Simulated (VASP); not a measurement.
# In2SbSe3 (P-4m2) in VASP: relaxation of cell and atoms with PBE

Aim: the relaxation of cell and atoms of In2SbSe3 with PBE.

Program: VASP 6.6.1. These are calculated values, not measurements. Logs are shortened: lines on timing, memory, paths and dates and some standing lists are left out, and cuts for length are marked.

**1. The cell of the first run**

The structure is tetragonal, space group P-4m2 (No. 115). Conventional cell: a = 4.065 Å, b = 4.065 Å, c = 9.512 Å, α = 90.00°, β = 90.00°, γ = 90.00°. Within 3.8 Å of In (site symmetry 2mm) lie 7 Se at 2.87 to 3.74 Å and 2 Sb at 3.74 Å. Within 3.8 Å of Sb (site symmetry -4m2) lie 4 Se at 2.87 Å and 4 In at 3.74 Å. Within 3.8 Å of Se (site symmetry -4m2) lie 4 Sb at 2.87 Å and 4 In at 3.74 Å. Se (site symmetry 2mm) has 5 In at 2.87 to 2.90 Å and 10 Se at 3.83 to 4.06 Å and 2 Sb at 4.04 Å within 4.1 Å.

The cell was generated, and may not be a known phase.

**2. Relaxation of cell and atoms, PBE**

INCAR reads:

```
SYSTEM = In2SbSe3
PREC     = Accurate       ! precision mode
ENCUT    = 600            ! plane-wave cutoff, eV
EDIFF    = 1E-7           ! SCF threshold, eV
ISMEAR   = 0              ! smearing method
SIGMA    = 0.1            ! smearing width, eV
LREAL    = .FALSE.        ! projectors in reciprocal space
LASPH    = .TRUE.         ! aspherical terms in the spheres
NELM     = 100            ! most SCF steps
ALGO     = Normal         ! electronic algorithm
ISIF     = 3              ! what is computed and relaxed
LWAVE    = .FALSE.        ! write WAVECAR
LCHARG   = .FALSE.        ! write CHGCAR
GGA      = PE             ! functional
IBRION   = 2              ! ionic algorithm
NSW      = 100            ! ionic steps
EDIFFG   = -0.01          ! ionic threshold
```

KPOINTS reads:

```
regular mesh
0
G
  10 10 4
  0 0 0
```

POSCAR reads:

```
In2SbSe3
1.0
    4.0648259026      0.0000000000      0.0000000000
    0.0000000000      4.0648259026      0.0000000000
    0.0000000000      0.0000000000      9.5119180911
In Sb Se
2 1 3
Direct
    0.0000000000      0.5000000000      0.6693128768
    0.5000000000      0.0000000000      0.3306871232
    0.0000000000      0.0000000000      0.0000000000
    0.5000000000      0.5000000000      0.0000000000
    0.0000000000      0.5000000000      0.3672837293
    0.5000000000      0.0000000000      0.6327162707
```

Potentials or basis: VASP PAW PBE potentials, release 64 (In_d, Sb, Se).

Command:

```bash
> cat potpaw_PBE.64/In_d/POTCAR potpaw_PBE.64/Sb/POTCAR potpaw_PBE.64/Se/POTCAR > POTCAR
> mpirun -np 1 vasp_std > vasp.out
```

OUTCAR:

```text
SYSTEM = In2SbSe3
   PREC = Accurate
   ENCUT = 600
   EDIFF = 1E-7
   ISMEAR = 0
   LREAL = .FALSE.
   LASPH = .TRUE.
   NELM = 100
   ISIF = 3
   GGA = PE
   IBRION = 2
   NSW = 100
   EDIFFG = -0.01

 ion  position               nearest neighbor table
   1  0.000  0.500  0.669-   5 2.87   6 2.90   6 2.90   6 2.90   6 2.90   3 3.74   3 3.74
   2  0.500  0.000  0.331-   6 2.87   5 2.90   5 2.90   5 2.90   5 2.90   3 3.74   3 3.74
   3  0.000  0.000  0.000-   4 2.87   4 2.87   4 2.87   4 2.87   2 3.74   2 3.74   1 3.74   1 3.74

   4  0.500  0.500  0.000-   3 2.87   3 2.87   3 2.87   3 2.87
   5  0.000  0.500  0.367-   1 2.87   2 2.90   2 2.90   2 2.90   2 2.90
   6  0.500  0.000  0.633-   2 2.87   1 2.90   1 2.90   1 2.90   1 2.90

  LATTYP: Found a simple tetragonal cell.
 ALAT       =     4.0648259026
 C/A-ratio  =     2.3400554708

  Lattice vectors:

 A1 = (   4.0648259026,   0.0000000000,   0.0000000000)
 A2 = (   0.0000000000,   4.0648259026,   0.0000000000)
 A3 = (   0.0000000000,   0.0000000000,   9.5119180911)

Analysis of symmetry for initial positions (statically):
=====================================================================
 Subroutine PRICEL returns:
 Original cell was already a primitive cell.

 Routine SETGRP: Setting up the symmetry group for a
 simple tetragonal supercell.

 Subroutine GETGRP returns: Found  8 space group operations
 (whereof  8 operations were pure point group operations)
 out of a pool of 16 trial point group operations.

The static configuration has the point symmetry D_2d.

Analysis of symmetry for dynamics (positions and initial velocities):
=====================================================================
 Subroutine PRICEL returns:
 Original cell was already a primitive cell.

 Routine SETGRP: Setting up the symmetry group for a
 simple tetragonal supercell.

 Subroutine GETGRP returns: Found  8 space group operations
 (whereof  8 operations were pure point group operations)
 out of a pool of 16 trial point group operations.

The dynamic configuration has the point symmetry D_2d.

 Subroutine INISYM returns: Found  8 space group operations
 (whereof  8 operations are pure point group operations),
 and found     1 'primitive' translations

----------------------------------------------------------------------------------------

                                     Primitive cell

  volume of cell :     157.1636

  direct lattice vectors                    reciprocal lattice vectors
     4.064825903  0.000000000  0.000000000     0.246012996  0.000000000  0.000000000
     0.000000000  4.064825903  0.000000000     0.000000000  0.246012996  0.000000000
     0.000000000  0.000000000  9.511918091     0.000000000  0.000000000  0.105131267

  length of vectors
     4.064825903  4.064825903  9.511918091     0.246012996  0.246012996  0.105131267

  position of ions in fractional coordinates (direct lattice)
     0.000000000  0.500000000  0.669312877
     0.500000000  0.000000000  0.330687123
     0.000000000  0.000000000  0.000000000
     0.500000000  0.500000000  0.000000000
     0.000000000  0.500000000  0.367283729
     0.500000000  0.000000000  0.632716271

  ion indices of the primitive-cell ions
   primitive index   ion index
                 1           1
                 2           2
                 3           3
                 4           4
                 5           5
                 6           6

----------------------------------------------------------------------------------------

 KPOINTS: regular mesh

Automatic generation of k-mesh.
 Grid dimensions read from file:
 generate k-points for:   10   10    4

 Generating k-lattice:

  Cartesian coordinates                     Fractional coordinates (reciprocal lattice)
     0.024601300  0.000000000  0.000000000     0.100000000  0.000000000  0.000000000
     0.000000000  0.024601300  0.000000000     0.000000000  0.100000000  0.000000000
     0.000000000  0.000000000  0.026282817     0.000000000  0.000000000  0.250000000

  Length of vectors
     0.024601300  0.024601300  0.026282817

  Shift w.r.t. Gamma in fractional coordinates (k-lattice)
     0.000000000  0.000000000  0.000000000

 Subroutine IBZKPT returns following result:
 ===========================================

 Found     63 irreducible k-points:

 Following reciprocal coordinates:
            Coordinates               Weight
  0.000000  0.000000  0.000000      1.000000
  0.100000  0.000000  0.000000      4.000000
  0.200000  0.000000  0.000000      4.000000
  0.300000  0.000000  0.000000      4.000000
  0.400000  0.000000  0.000000      4.000000
  0.500000  0.000000  0.000000      2.000000
[... 16 lines left out ...]
  0.100000  0.000000  0.250000      8.000000
  0.200000  0.000000  0.250000      8.000000
 [... further k-points ...]
   k-points           NKPTS =     63   k-points in BZ     NKDIM =     63   number of bands    NBANDS=     29
   number of dos      NEDOS =    301   number of ions     NIONS =      6
   total plane-waves  NPLWV =  81920
   dimension x,y,z NGX =    32 NGY =   32 NGZ =   80
   dimension x,y,z NGXF=    64 NGYF=   64 NGZF=  160
   ions per type =               2   1   3
   NGX,Y,Z   is equivalent  to a cutoff of  13.09, 13.09, 13.98 a.u.
   NGXF,Y,Z  is equivalent  to a cutoff of  26.18, 26.18, 27.96 a.u.
 SYSTEM =  In2SbSe3
   PREC   = accura    normal or accurate (medium, high low for compatibility)
   ISTART =      0    job   : 0-new  1-cont  2-samecut
   ICHARG =      2    charge: 1-file 2-atom 10-const
   ISPIN  =      1    spin polarized calculation?
   LNONCOLLINEAR =      F non collinear calculations
   LSORBIT =      F    spin-orbit coupling
   LASPH  =      T    aspherical Exc in radial PAW
   ENCUT  =  600.0 eV  44.10 Ry    6.64 a.u.   8.12  8.12 19.00*2*pi/ulx,y,z
   NELM   =    100;   NELMIN=  2; NELMDL= -5     # of ELM steps
   EDIFF  = 0.1E-06   stopping-criterion for ELM
   LREAL  =      F    real-space projection
   EDIFFG = -.1E-01   stopping-criterion for IOM
   NSW    =    100    number of steps for IOM
   IBRION =      2    ionic relax: 0-MD 1-quasi-New 2-CG
   NFREE  =      1    steps in history (QN), initial steepest desc. (CG)
   ISIF   =      3    stress and relaxation
   ISYM   =      2    0-nonsym 1-usesym 2-fastsym
   POTIM  = 0.5000    time-step for ionic-motion
   TEBEG  =    0.0;   TEEND  =   0.0 temperature during run
   PSTRESS=    0.0 pullay stress
   NELECT =      49.0000    total number of electrons
   NUPDOWN=      -1.0000    fix difference up-down
   EMIN   =  10.00;   EMAX   =-10.00  energy-range for DOS
   EFERMI =   0.00;   METHOD = LEGACY
   ISMEAR =     0;   SIGMA  =   0.10  broadening in eV -4-tet -1-fermi 0-gaus
   EFERMI_NEDOS =   21; number of points for ismear=-14 and -15
   IALGO  =     38    algorithm
   IMIX   =      4    mixing-type and parameters
     AMIX     =   0.40;   BMIX     =  1.00
     AMIX_MAG =   1.60;   BMIX_MAG =  1.00
  volume/ion in A,a.u.               =      26.19       176.77
  Fermi-wavevector in a.u.,A,eV,Ry     =   1.110085  2.097756 16.766302  1.232288
  Thomas-Fermi vector in A             =   2.246632
   LORBIT       =      0    0 simple, 1 ext, 2 COOP (PROOUT), +10 PAW based schemes
   GGA     = PE    functional components
   LHFCALC =     F    Hartree Fock is set to
   AEXX    =    0.0000 exact exchange contribution
   IVDW    =     0    specifies the selected vdW correction
   LEPSILON=     F    determine dielectric tensor
   LRPA    =     F    only Hartree local field effects (RPA)
 conjugate gradient relaxation of ions
 non-spin polarized calculation
 Gauss-broadening in eV      SIGMA  =   0.10
  energy-cutoff  :      600.00
  volume of cell :      157.16
 maximum number of plane-waves:      5298
   NGX = 17   NGY = 17   NGZ = 37

--------------------------------------- Ionic step        1  -------------------------------------------

 number of electron      48.9999996 magnetization

 Free energy of the ion-electron system (eV)
  ---------------------------------------------------
  ext. energy  EPLUGINS =         0.00000000
  ---------------------------------------------------
  free energy    TOTEN  =       -20.87787738 eV

  energy without entropy =      -20.86233133  energy(sigma->0) =      -20.87010436

------------------------ aborting loop because EDIFF is reached ----------------------------------------

  FORCE on cell =-STRESS in cart. coord.  units (eV):
  Direction    XX          YY          ZZ          XY          YZ          ZX
  --------------------------------------------------------------------------------------
  -------------------------------------------------------------------------------------
  Total       -0.8445042     -0.8445042      1.2203428      0.0000000      0.0000000      0.0000000
  in kB       -8.6091523     -8.6091523     12.4405743      0.0000000      0.0000000      0.0000000
  external PRESSURE =      -1.5925768 kB  Pullay stress =       0.0000000 kB
[... 101 lines left out ...]
  FREE ENERGIE OF THE ION-ELECTRON SYSTEM (eV)
  ---------------------------------------------------
  free  energy   TOTEN  =       -20.8979680402 eV

  energy  without entropy=      -20.8842985456  energy(sigma->0) =      -20.89113329

[... ionic steps 4 to 9 ...]

--------------------------------------- Ionic step       10  -------------------------------------------

 number of electron      49.0000012 magnetization

------------------------ aborting loop because EDIFF is reached ----------------------------------------

  FORCE on cell =-STRESS in cart. coord.  units (eV):
  Direction    XX          YY          ZZ          XY          YZ          ZX
  --------------------------------------------------------------------------------------
  -------------------------------------------------------------------------------------
  Total       -0.0044318     -0.0044318     -0.0325251      0.0000000     -0.0000000      0.0000000
  in kB       -0.0445008     -0.0445008     -0.3265901      0.0000000     -0.0000000      0.0000000
  external PRESSURE =      -0.1385306 kB  Pullay stress =       0.0000000 kB
[... 65 lines left out ...]
  energy  without entropy=      -20.8960637418  energy(sigma->0) =      -20.90235188

--------------------------------------- Ionic step       12  -------------------------------------------

 number of electron      49.0000013 magnetization

 Free energy of the ion-electron system (eV)
  ---------------------------------------------------
  ext. energy  EPLUGINS =         0.00000000
  ---------------------------------------------------
  free energy    TOTEN  =       -20.90867118 eV

  energy without entropy =      -20.89603762  energy(sigma->0) =      -20.90235440

 E-fermi :   5.3124     XC(G=0):  -9.6141

 val. band max:        5.3075823677   @ k =   0.4000   0.2000   0.5000
 cond. band min:       5.3375791354   @ k =   0.3000   0.2000   0.0000
 fundamental gap:      0.0299967677
 Fermi energy:         5.3123663951

 k-point     1 :       0.0000    0.0000    0.0000
  band No.  band energies     occupation
      1      -9.4541      2.00000
      2      -9.2872      2.00000
      3      -9.1900      2.00000
      4      -9.1830      2.00000
      5      -9.1574      2.00000
      6      -9.1526      2.00000
[... 757 lines left out ...]
     28       7.9260      0.00000
     29       8.3013      0.00000

 [... further k-points ...]
[... 5 lines left out ...]
  --------------------------------------------------------------------------------------
  -------------------------------------------------------------------------------------
  Total       -0.0170241     -0.0170241     -0.0029276      0.0000000      0.0000000      0.0000000
  in kB       -0.1710722     -0.1710722     -0.0294190      0.0000000      0.0000000      0.0000000
  external PRESSURE =      -0.1238545 kB  Pullay stress =       0.0000000 kB
[... 21 lines left out ...]
  FREE ENERGIE OF THE ION-ELECTRON SYSTEM (eV)
  ---------------------------------------------------
  free  energy   TOTEN  =       -20.9086711758 eV

  energy  without entropy=      -20.8960376201  energy(sigma->0) =      -20.90235440

 reached required accuracy - stopping structural energy minimisation
```

Run time: 78 min. Hardware: 1 thread of Intel Xeon 8259CL, shared host; peak memory 0.54 GiB.

Results:

```
Free energy                           : -20.9087 eV
Relaxed volume                        : 26.57 Å³/atom
Relaxed cell                          : a = 4.024 Å, b = 4.024 Å, c = 9.846 Å, α = 90.00°, β = 90.00°, γ = 90.00°
Space group after relaxing (to 0.1 Å) : P-4m2 (No. 115)
Energy gained by relaxing             : 5.1 meV/atom
Ionic steps                           : 12
Pressure after relaxing               : 0.0 GPa
Largest force after relaxing          : 0.010 eV/Å
Band gap on the k mesh                : zero (an odd number of electrons rules out a gap without spin polarisation)
```

Forces in eV/Å, atoms in the order of the input:
```
In   0.000  0.000  0.010
In   0.000  0.000 -0.010
Sb   0.000  0.000  0.000
Se   0.000  0.000  0.000
Se   0.000  0.000 -0.007
Se   0.000  0.000  0.007
```

Step by step:
```csv
step,energy change (eV),largest force (eV/Å),pressure (GPa),volume (Å³)
1,0.0000,0.0615,-0.16,157.16
2,-0.0169,0.0638,0.34,156.56
3,-0.0201,0.0703,0.74,156.12
4,-0.0284,0.0758,0.07,158.82
5,-0.0287,0.0798,-0.05,159.37
6,-0.0294,0.0668,-0.02,159.39
7,-0.0304,0.0208,0.08,159.43
8,-0.0305,0.0034,-0.14,160.00
9,-0.0306,0.0087,-0.05,159.77
10,-0.0307,0.0111,-0.01,159.56
11,-0.0308,0.0124,0.01,159.45
12,-0.0308,0.0097,-0.01,159.44
```

Final structure:
```xyz
6
Lattice="4.0241 0.0000 0.0000 0.0000 4.0241 0.0000 0.0000 0.0000 9.8461" Properties=species:S:1:pos:R:3 pbc="T T T"
In    0.0000    2.0120    6.6098
In    2.0120    0.0000    3.2363
Sb    0.0000    0.0000    0.0000
Se    2.0120    2.0120    0.0000
Se    0.0000    2.0120    3.6474
Se    2.0120    0.0000    6.1987
```

Caveat: spin-orbit coupling is left out, which moves the levels of the heavy elements; an odd number of electrons without spin polarisation forces a metal; a magnetic or distorted state may lie lower.

The gap in the log of VASP goes by the Fermi energy; the results here count the filled bands.